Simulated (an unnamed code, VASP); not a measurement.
## C: VASP beside the unnamed code

```
C
1.0
     1.24565    0.71917   10.25388
    -1.24565    0.71917   10.25388
     0.00000   -1.43835   10.25388
C
10
Direct
  0.02436 0.02436 0.02436
  0.97473 0.97473 0.97473
  0.11162 0.11162 0.11162
  0.89423 0.89423 0.89423
  0.15757 0.15757 0.15757
  0.84084 0.84084 0.84084
  0.37578 0.37578 0.37578
  0.62605 0.62605 0.62605
  0.42273 0.42273 0.42273
  0.57209 0.57209 0.57209
```

Change from the starting cell: mode 26 (1314.4 1/cm) frozen in, largest displacement +0.090 Å.

Alike in both runs: task single point; functional LDA; k mesh 12 × 12 × 12; occupations gaussian, width 0.05 eV; no spin polarisation.

|  | VASP | unnamed code |
| --- | --- | --- |
| version | VASP 6.6.1 | unnamed code |
| potentials or method | VASP PAW LDA potentials, release 64 (C) | scalar-relativistic, plane waves, PAW |
| plane-wave cutoff (eV) | 520 | 420 |
| valence electrons in the cell | 40 | 40 |

|  | VASP | unnamed code | unnamed code less VASP |
| --- | --- | --- | --- |
| gap on the k mesh at the Fermi level (eV) | 3.68 | 3.69 | +0.005 |
| least direct gap on the mesh (eV) | 4.43 | 4.42 | -0.007 |
| pressure (GPa) | 5.8 | 4.2 | -1.58 |
| traceless stress, the component that is largest in VASP (GPa) | 3.44 | 3.46 | +0.019 |
| rms of the force components (eV/Å) | 2.517 | 2.510 | -0.0063 |

LDA's correlation is that of Perdew and Zunger in VASP and of Perdew and Wang (1992) in the unnamed code. Atom by atom the forces differ by 0.009 eV/Å (rms over components).

Time and hardware:

|  | VASP | unnamed code |
| --- | --- | --- |
| wall time | not given | 20 s |
| run on | 1 core | 2 threads |
| processor | Intel Xeon 6975P-C (Granite Rapids) | Intel Xeon at 2.5 GHz (Skylake/Cascade Lake) |
| launch command | `mpirun -np 1 vasp_std > vasp.out` | `dft run input.yaml --threads 2 --pin off --max-ram 5120MiB --backend cpu --events-out ev --progress --plain --runs-dir out` |

Each run was timed once on a shared host, so it is rough. A run may also have computed things that aren't shown. The unnamed code was a development build. These times show the scale of the cost.
